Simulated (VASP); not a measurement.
A run of VASP 6.6.1 is set up as follows.

The input POSCAR:

```
NiO
1.0
    0.0000000000      2.0867400282      2.0867400282
    2.0867400282      0.0000000000      2.0867400282
    2.0867400282      2.0867400282      0.0000000000
Ni O
1 1
Direct
    0.0000000000      0.0000000000      0.0000000000
    0.5000000000      0.5000000000      0.5000000000
```

Contents of INCAR.step1:

```
PREC = Accurate ; ENCUT = 520
ISMEAR = -1 ; SIGMA = 0.1
LREAL = False ; LASPH = True
NELM = 80 ; NBANDS = 15
GGA = PE ; ALGO = Normal
EDIFF = 1E-4 ; LWAVE = True
LCHARG = False
```

INCAR.step2

```
PREC = Accurate ; ENCUT = 520
EDIFF = 1E-6 ; ISMEAR = -1
SIGMA = 0.1 ; LREAL = False
LASPH = True ; NELM = 80
ALGO = Normal ; ISIF = 2
LWAVE = False ; LCHARG = True
METAGGA = R2SCAN ; LMIXTAU = True
LELF = True ; LVHAR = True
NBANDS = 15 ; ISTART = 1
```

Contents of KPOINTS:

```
regular mesh
0
Gamma
  14 14 14
```

Potentials or basis: VASP PAW PBE potentials, release 64 (Ni, O).

Launch:

```console
$ cat potpaw_PBE.64/Ni/POTCAR potpaw_PBE.64/O/POTCAR > POTCAR
$ cp INCAR.step1 INCAR
$ mpirun -np 1 vasp_std > vasp.out
$ cp INCAR.step2 INCAR
$ mpirun -np 1 vasp_std > vasp.out
```

Q: What does it give for the band gap on the k mesh?

A: Zero (band 8 reaches 9.15 eV, above the bottom of band 9 at 6.31 eV).

Q: What does it give for the pressure?

A: -9.1 GPa.

Caveat: the PAW data sets were made with another functional, which shifts forces and pressure a little; the run has no spin polarisation; semilocal functionals often make such compounds metallic where correlation or magnetic order opens a gap, which also shifts bond lengths. With open d or f shells a metallic result of r2SCAN can be an artefact of self-interaction; +U or a hybrid may open a gap.

Timing: the r2SCAN single point behind this (2 atoms in its input) took 37 s on one MPI rank of Intel Xeon 6975P-C (Granite Rapids). The host was shared, so the time is rough.
